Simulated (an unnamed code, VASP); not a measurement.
One calculation of InSe, two programs

```
Se In
1.0
     4.10716    0.00000    0.00000
    -2.05358    3.48717    0.00000
     0.00000    0.00000   36.72257
Se In
2 2
Direct
  0.33453 0.66907 0.42724
  0.33453 0.66907 0.57276
  0.99880 0.99760 0.46191
  0.99880 0.99760 0.53809
```

Change from the starting cell: strain along x +0.020, atoms relaxed.

Alike in both runs: functional PBE; dispersion D3(BJ); k mesh 12 × 12 × 1; occupations gaussian, width 0.02 eV; no spin polarisation.

The unnamed code relaxed the structure, and its values are those at the end. VASP's run is a single point on that final structure, the one shown.

|  | VASP | unnamed code |
| --- | --- | --- |
| version | VASP 6.6.1 | unnamed code |
| potentials or method | VASP PAW PBE potentials, release 64 (Se, In_d) | scalar-relativistic, plane waves, PAW |
| plane-wave cutoff (eV) | 520 | 420 |
| valence electrons in the cell | 38 | 58 |

```csv
,VASP,unnamed code,unnamed code less VASP
gap on the k mesh at the Fermi level (eV),1.44,1.45,+0.012
least direct gap on the mesh (eV),1.52,1.53,+0.010
rms of the force components (eV/Å),0.009,0.001,-0.0079
```

VASP's potentials hold 38 valence electrons a cell and the unnamed code's 58, so a difference there can come from the potentials and not from the codes. The unnamed code's warnings: stress scf threshold loose.

Run times:

- unnamed code: 147 s of wall time on 2 threads of an Intel Xeon Platinum 8259CL (Skylake/Cascade Lake), started by `dft run input.yaml --threads 2 --pin off --max-ram 5120MiB --backend cpu --events-out ev --progress --plain --runs-dir out`.

Each run was timed once on a shared host, so it is rough. The unnamed code's time covers its whole relaxation, of 4 steps. The unnamed code was a development build.
